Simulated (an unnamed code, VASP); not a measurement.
**Two plane-wave programs on Ir**

```xyz
2
Lattice="0.0000 2.7386 2.7386 2.7386 0.0000 2.7386 2.7386 2.7386 0.0000" Properties=species:S:1:pos:R:3 pbc="T T T"
Ir    0.6846    0.6846    0.6846
Ir    4.7925    4.7925    4.7925
```

Alike in both runs: functional LDA; k mesh 10 × 10 × 10; occupations fermi-dirac, width 0.1 eV; no spin polarisation.

The unnamed code relaxed the structure, and its values are those at the end. VASP's run is a single point on that final structure, the one shown.

```csv
,VASP,unnamed code
version,VASP 6.6.1,unnamed code
potentials or method,"VASP PAW LDA potentials, release 64 (Ir), cutoff 520 eV","plane waves (420 eV) with PAW, scalar-relativistic"
valence electrons in the cell,18,34
```

The unnamed code gave:

* pressure (GPa): 0.0

**Question.** What did VASP give for the same quantities?

**Answer.** Pressure (GPa): 0.2.

LDA's correlation is that of Perdew and Zunger in VASP and of Perdew and Wang (1992) in the unnamed code. VASP's potentials hold 18 valence electrons a cell and the unnamed code's 34, so a difference there can come from the potentials and not from the codes.

Spin-orbit coupling is off throughout.
